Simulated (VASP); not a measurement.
Set up this calculation in VASP 6.6.1, as the native input.

- Task: single point
- Functional: PBE
- Potentials or basis: VASP PAW PBE potentials, release 64 (Ta_pv)
- Cutoff: 500 eV
- k mesh: 12 × 12 × 12
- Occupations: fermi-dirac, width 0.08 eV
- Spin: no spin polarisation
- Dipole correction: no
- Further INCAR settings: ALGO = Normal; EDIFF = 1e-06; NBANDS = 18

The structure of Ta lies in POSCAR:

```
Ta
1.0
    0.0000000000      2.9243541752      2.9243541752
    2.9243541752      0.0000000000      2.9243541752
    2.9243541752      2.9243541752      0.0000000000
Ta
2
Direct
   -0.1250000000     -0.1250000000     -0.1250000000
    0.1250000000      0.1250000000      0.1250000000
```

This isn't the form of Ta at room conditions, which is bcc.

One way to write it, as run:

INCAR

```
PREC = Accurate
ENCUT = 500
EDIFF = 1E-6
ISMEAR = -1
SIGMA = 0.08
LREAL = F
LASPH = T
NELM = 120
ALGO = Normal
ISIF = 2
LWAVE = F
LCHARG = T
GGA = PE
LELF = T
LVHAR = T
NBANDS = 18
GGA_COMPAT = F
```

KPOINTS

```
Automatic mesh
0
Gamma
  12 12 12
```

Potentials or basis: VASP PAW PBE potentials, release 64 (Ta_pv).

Run with:

```console
$ cat potpaw_PBE.64/Ta_pv/POTCAR > POTCAR
$ mpirun -np 1 vasp_std > vasp.out
```

Results of the run:

- Pressure: 11.3 GPa
- Band gap on the k mesh: zero (bands 11 and 12 overlap by 1.08 eV)

Caveat: the cell stands under pressure; spin-orbit coupling is left out, which moves the levels of the heavy elements.

Run time: 26 s on 1 thread of Intel Xeon 8481C, with other jobs on the host, peak memory 0.2 GiB.
